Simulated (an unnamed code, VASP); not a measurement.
**One calculation of Al2InAs3, two programs**

The input POSCAR:

```
Al2InAs3
1.0
   -2.0534889715      6.1635004519      2.9100849535
    2.0534889715     -6.1635004519      2.9100849535
    2.0534889715      6.1635004519     -2.9100849535
Al As In
2 3 1
Direct
    0.6687869419      0.9999501093      0.6688368327
    0.3311132766     -0.0000498907      0.3311631673
    0.4384200729      0.2632072993      0.1752127735
    0.0879945258      0.2632072993      0.8247872265
    0.7225999364      0.2225999364      0.5000000000
    0.0010852465      0.0010852465      0.0000000000
```

Contents of INCAR.step1:

```
SYSTEM = Al2InAs3
ALGO = Normal
EDIFF = 1E-5
ENCUT = 520
GGA = PE
ISIF = 2
ISMEAR = 0
KPAR = 2
LASPH = .TRUE.
LCHARG = .FALSE.
LREAL = .FALSE.
LWAVE = .TRUE.
NBANDS = 26
NELM = 60
PREC = Accurate
SIGMA = 0.01
```

INCAR.step2

```
SYSTEM = Al2InAs3
ALGO = Normal
EDIFF = 1E-7
ENCUT = 520
GGA = PE
HFSCREEN = 0.2079
ISIF = 2
ISMEAR = 0
ISTART = 1
KPAR = 2
LASPH = .TRUE.
LCHARG = .FALSE.
LHFCALC = .TRUE.
LREAL = .FALSE.
LWAVE = .FALSE.
NBANDS = 26
NELM = 60
PREC = Accurate
PRECFOCK = Fast
SIGMA = 0.01
```

Contents of KPOINTS:

```
k-points
0
G
  4 4 4
  0 0 0
```

Input for the unnamed code:

```yaml
crystal:
  lattice:
    - [-2.0534889715, 6.1635004519, 2.9100849535]
    - [2.0534889715, -6.1635004519, 2.9100849535]
    - [2.0534889715, 6.1635004519, -2.9100849535]
  atoms:
    - { symbol: Al, position: [0.6687869419, 0.9999501093, 0.6688368327] }
    - { symbol: As, position: [0.4384200729, 0.2632072993, 0.1752127735] }
    - { symbol: Al, position: [0.3311132766, -4.98907e-05, 0.3311631673] }
    - { symbol: As, position: [0.0879945258, 0.2632072993, 0.8247872265] }
    - { symbol: In, position: [0.0010852465, 0.0010852465, 0.0] }
    - { symbol: As, position: [0.7225999364, 0.2225999364, 0.5] }
kpoints:
  mp_grid: { grid: [4, 4, 4] }
  band_path:
    path:
      - [0.0, 0.0, 0.0]
      - [0.5, -0.5, 0.5]
      - [0.2777504413, -0.2777504413, 0.7222495587]
      - [-0.2777504413, 0.2777504413, 0.2777504413]
      - [0.3057309542, 0.3057309542, -0.3057309542]
      - [0.6942690458, -0.3057309542, 0.3057309542]
      - [0.0, 0.5, 0.0]
      - [0.25, 0.25, 0.25]
      - [0.5, 0.0, 0.0]
    npoints: 1
hamiltonian:
  xc: hse06
scf:
  occupations: { method: fixed }
  n_extra_bands: 5
output:
  forces: true
  stress: true
  eigenvalues: true
```

Alike in both runs: task single point; functional HSE06; k mesh 4 × 4 × 4; no spin polarisation.

```csv
,VASP,unnamed code
version,VASP 6.6.1,unnamed code
potentials or method,"VASP PAW PBE potentials, release 64 (Al, As, In_d)","plane waves, PAW"
plane-wave cutoff (eV),520,420
occupations,"gaussian, width 0.01 eV",fixed
valence electrons in the cell,34,64
```

|  | VASP | unnamed code | unnamed code less VASP |
| --- | --- | --- | --- |
| gap on the k mesh at the Fermi level (eV) | 1.89 | 1.90 | +0.018 |
| pressure (GPa) | -0.1 | 0.1 | +0.19 |
| rms of the force components (eV/Å) | 0.009 | 0.011 | +0.0021 |

VASP's potentials hold 34 valence electrons a cell and the unnamed code's 64, so a difference there can come from the potentials and not from the codes. The unnamed code's warnings: stress exchange threshold loose, stress scf threshold loose.

Time and hardware:

|  | unnamed code | VASP |
| --- | --- | --- |
| wall time | 150 s | not given |
| run on | 4 threads | 2 cores (one MPI rank each) |
| processor | Arm Neoverse V2 | Intel Xeon Platinum 8488C (Sapphire Rapids) |
| launch command | `dft run input.yaml --threads 4 --pin off --max-ram 6451MiB --backend cpu --events-out ev --progress --plain --runs-dir out` | `mpirun -np 2 vasp_std > vasp.out` |

Each time is that of a single run on a host shared with other jobs, which can slow it. A run may also have computed things that aren't shown. The unnamed code was a development build.
